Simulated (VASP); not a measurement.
# TiC (Fm-3m) in VASP: a series of runs

The runs below take TiC through single point, with LDA.

Program: VASP 6.6.1. These are calculated values, not measurements. Logs are shortened: lines on timing, memory, paths and dates and some standing lists are left out, and cuts for length are marked.

## Step 1: The cell of the first run

The structure is cubic, space group Fm-3m (No. 225). Conventional cell: a = 4.261 Å, b = 4.261 Å, c = 4.261 Å, α = 90.00°, β = 90.00°, γ = 90.00°. Ti (site symmetry m-3m) has 6 C at 2.13 Å within 2.8 Å. Within 2.8 Å of C (site symmetry m-3m) lie 6 Ti at 2.13 Å.

## Step 2: Single point, LDA

Contents of INCAR:

```
SYSTEM = TiC
PREC = Accurate ; ENCUT = 600
EDIFF = 1E-6 ; ISMEAR = 0
SIGMA = 0.1 ; LREAL = .FALSE.
LASPH = .TRUE. ; NELM = 120
ALGO = Normal ; ISIF = 2
LWAVE = .FALSE. ; LCHARG = .FALSE.
GGA = CA ; NBANDS = 15
GGA_COMPAT = .FALSE.
```

Contents of KPOINTS:

```
Automatic mesh
0
G
  16 16 16
  0 0 0
```

Contents of POSCAR:

```
TiC
1.0
    0.0000000000      2.1303901212      2.1303901212
    2.1303901212      0.0000000000      2.1303901212
    2.1303901212      2.1303901212      0.0000000000
Ti C
1 1
Direct
    0.0000000000      0.0000000000      0.0000000000
    0.5000000000      0.5000000000      0.5000000000
```

Potentials or basis: VASP PAW LDA potentials, release 64 (Ti_sv, C).

Run with:

```bash
cat potpaw_LDA.64/Ti_sv/POTCAR potpaw_LDA.64/C/POTCAR > POTCAR
mpirun -np 1 vasp_std > vasp.out
```

OUTCAR:

```text
SYSTEM = TiC
   PREC = Accurate
   ENCUT = 600
   EDIFF = 1E-6
   ISMEAR = 0
   LREAL = .FALSE.
   LASPH = .TRUE.
   NELM = 120
   ISIF = 2
   GGA = CA

 ion  position               nearest neighbor table
   1  0.000  0.000  0.000-   2 2.13   2 2.13   2 2.13   2 2.13   2 2.13   2 2.13
   2  0.500  0.500  0.500-   1 2.13   1 2.13   1 2.13   1 2.13   1 2.13   1 2.13

  LATTYP: Found a face centered cubic cell.
 ALAT       =     4.2607802424

  Lattice vectors:

 A1 = (   0.0000000000,   2.1303901212,   2.1303901212)
 A2 = (   2.1303901212,   0.0000000000,   2.1303901212)
 A3 = (   2.1303901212,   2.1303901212,   0.0000000000)

Analysis of symmetry for initial positions (statically):
=====================================================================
 Subroutine PRICEL returns:
 Original cell was already a primitive cell.

 Routine SETGRP: Setting up the symmetry group for a
 face centered cubic supercell.

 Subroutine GETGRP returns: Found 48 space group operations
 (whereof 48 operations were pure point group operations)
 out of a pool of 48 trial point group operations.

The static configuration has the point symmetry O_h .

Analysis of symmetry for dynamics (positions and initial velocities):
=====================================================================
 Subroutine PRICEL returns:
 Original cell was already a primitive cell.

 Routine SETGRP: Setting up the symmetry group for a
 face centered cubic supercell.

 Subroutine GETGRP returns: Found 48 space group operations
 (whereof 48 operations were pure point group operations)
 out of a pool of 48 trial point group operations.

The dynamic configuration has the point symmetry O_h .

 Subroutine INISYM returns: Found 48 space group operations
 (whereof 48 operations are pure point group operations),
 and found     1 'primitive' translations

----------------------------------------------------------------------------------------

                                     Primitive cell

  volume of cell :      19.3378

  direct lattice vectors                    reciprocal lattice vectors
     0.000000000  2.130390121  2.130390121    -0.234698798  0.234698798  0.234698798
     2.130390121  0.000000000  2.130390121     0.234698798 -0.234698798  0.234698798
     2.130390121  2.130390121  0.000000000     0.234698798  0.234698798 -0.234698798

  length of vectors
     3.012826603  3.012826603  3.012826603     0.406510242  0.406510242  0.406510242

  position of ions in fractional coordinates (direct lattice)
     0.000000000  0.000000000  0.000000000
     0.500000000  0.500000000  0.500000000

  ion indices of the primitive-cell ions
   primitive index   ion index
                 1           1
                 2           2

----------------------------------------------------------------------------------------
[... 87 lines left out ...]
   IALGO  =     38    algorithm
   IMIX   =      4    mixing-type and parameters
     AMIX     =   0.40;   BMIX     =  1.00
     AMIX_MAG =   1.60;   BMIX_MAG =  1.00
  volume/ion in A,a.u.               =       9.67        65.25
  Fermi-wavevector in a.u.,A,eV,Ry     =   1.536900  2.904320 32.137811  2.362062
  Thomas-Fermi vector in A             =   2.643484
   LORBIT       =      0    0 simple, 1 ext, 2 COOP (PROOUT), +10 PAW based schemes
   GGA     = CA    functional components
   LHFCALC =     F    Hartree Fock is set to
   AEXX    =    0.0000 exact exchange contribution
   IVDW    =     0    specifies the selected vdW correction
   LEPSILON=     F    determine dielectric tensor
   LRPA    =     F    only Hartree local field effects (RPA)
 non-spin polarized calculation
 Gauss-broadening in eV      SIGMA  =   0.10
  energy-cutoff  :      600.00
  volume of cell :       19.34
 maximum number of plane-waves:       660
   NGX = 13   NGY = 13   NGZ = 13

 number of electron      16.0000003 magnetization

 Free energy of the ion-electron system (eV)
  ---------------------------------------------------
  ext. energy  EPLUGINS =         0.00000000
  ---------------------------------------------------
  free energy    TOTEN  =       -20.53986050 eV

  energy without entropy =      -20.53802339  energy(sigma->0) =      -20.53894194

 E-fermi :   9.8116     XC(G=0): -13.2319

 val. band max:        9.7950288953   @ k =   0.1250   0.0625   0.0000
 cond. band min:       9.8640271308   @ k =   0.5000   0.5000   0.0000
 fundamental gap:      0.0689982355
 Fermi energy:         9.8115903351

 k-point     1 :       0.0000    0.0000    0.0000
  band No.  band energies     occupation
      1     -45.9113      2.00000
      2     -22.2878      2.00000
      3     -22.2878      2.00000
      4     -22.2878      2.00000
      5      -2.6062      2.00000
      6      10.4744      0.00000
      7      10.4744      0.00000
      8      10.4744      0.00000
      9      11.5787      0.00000
     10      11.5787      0.00000
     11      11.5787      0.00000
     12      11.6459      0.00000
     13      11.6459      0.00000
     14      21.1763      0.00000
[... 401 lines left out ...]
      2     -22.3462      2.00000
      3     -22.3038      2.00000
      4     -22.2890      2.00000
      5      -2.3561      2.00000
      6       9.5793      1.99898
      7       9.7395      1.69228
      8       9.7879      1.26188
      9      10.5933      0.00000
     10      11.2496      0.00000
     11      12.1832      0.00000
     12      12.8193      0.00000
     13      13.7174      0.00000
     14      21.5499      0.00000
     15      24.2152      0.00000

 [... further k-points ...]

------------------------ aborting loop because EDIFF is reached ----------------------------------------

  FORCE on cell =-STRESS in cart. coord.  units (eV):
  Direction    XX          YY          ZZ          XY          YZ          ZX
  --------------------------------------------------------------------------------------
  -------------------------------------------------------------------------------------
  Total        0.0707284      0.0707284      0.0707284      0.0000000      0.0000000      0.0000000
  in kB        5.8599938      5.8599938      5.8599938      0.0000000      0.0000000      0.0000000
  external PRESSURE =       5.8599938 kB  Pullay stress =       0.0000000 kB

 VOLUME and BASIS-vectors are now :
 -----------------------------------------------------------------------------
  energy-cutoff  :      600.00
  volume of cell :       19.34
      direct lattice vectors                 reciprocal lattice vectors
     0.000000000  2.130390121  2.130390121    -0.234698798  0.234698798  0.234698798
     2.130390121  0.000000000  2.130390121     0.234698798 -0.234698798  0.234698798
     2.130390121  2.130390121  0.000000000     0.234698798  0.234698798 -0.234698798

 POSITION                                       TOTAL-FORCE (eV/Angst)
 -----------------------------------------------------------------------------------
      0.00000      0.00000      0.00000         0.000000      0.000000      0.000000
      2.13039      2.13039      2.13039        -0.000000     -0.000000     -0.000000
 -----------------------------------------------------------------------------------
    total drift:                                0.000000     -0.000000     -0.000000

  FREE ENERGIE OF THE ION-ELECTRON SYSTEM (eV)
  ---------------------------------------------------
  free  energy   TOTEN  =       -20.5398605037 eV

  energy  without entropy=      -20.5380233852  energy(sigma->0) =      -20.53894194
```

OSZICAR:

```text
N       E                     dE             d eps       ncg     rms          rms(c)
DAV:   1     0.123204532834E+03    0.12320E+03   -0.88208E+03  4358   0.141E+03
DAV:   2    -0.180604114715E+02   -0.14126E+03   -0.13221E+03  4665   0.353E+02
DAV:   3    -0.257087698516E+02   -0.76484E+01   -0.75236E+01  5633   0.792E+01
DAV:   4    -0.259692790531E+02   -0.26051E+00   -0.26031E+00  5435   0.133E+01
DAV:   5    -0.259761265763E+02   -0.68475E-02   -0.68465E-02  5676   0.184E+00    0.190E+01
DAV:   6    -0.211505046734E+02    0.48256E+01   -0.11503E+01  6262   0.566E+01    0.679E+00
DAV:   7    -0.205790575697E+02    0.57145E+00   -0.20206E+00  5117   0.205E+01    0.526E+00
DAV:   8    -0.205494275647E+02    0.29630E-01   -0.11606E-01  4951   0.374E+00    0.318E+00
DAV:   9    -0.205430870960E+02    0.63405E-02   -0.77550E-02  5726   0.326E+00    0.775E-01
DAV:  10    -0.205412584453E+02    0.18287E-02   -0.10075E-02  5792   0.143E+00    0.562E-01
DAV:  11    -0.205398995839E+02    0.13589E-02   -0.26285E-03  4966   0.727E-01    0.115E-01
DAV:  12    -0.205398704019E+02    0.29182E-04   -0.26850E-04  4952   0.180E-01    0.451E-02
DAV:  13    -0.205398607276E+02    0.96743E-05   -0.20123E-05  5449   0.399E-02    0.651E-03
DAV:  14    -0.205398605037E+02    0.22383E-06   -0.46044E-07  3515   0.611E-03
   1 F= -.20539861E+02 E0= -.20538942E+02  d E =-.183712E-02
```

Run time: 25 s. Hardware: 1 thread of Intel Xeon 8481C, shared host; peak memory 0.16 GiB.

What came out:

| Property | Result |
| --- | --- |
| Free energy | -20.5399 eV |
| Pressure | 0.6 GPa |
| Band gap on the k mesh | zero (bands 8 and 9 overlap by 1.07 eV) |

Levels at points of the mesh, in eV from the Fermi level:
```tsv
k point	band 4	band 5	band 6	band 7	band 8	band 9	band 10	band 11	band 12	band 13
(0.00, 0.00, 0.00)	-32.10	-12.42	0.66	0.66	0.66	1.77	1.77	1.77	1.83	1.83
(0.50, 0.00, 0.00)	-32.16	-8.64	-6.03	-3.04	-3.04	3.09	3.09	4.37	8.57	8.66
(0.50, 0.50, 0.00)	-32.31	-10.11	-3.38	-1.81	0.05	0.05	2.92	3.73	3.73	6.37
```

(Continued in part 2 of 2.)

The gap in the log of VASP goes by the Fermi energy; the results here count the filled bands.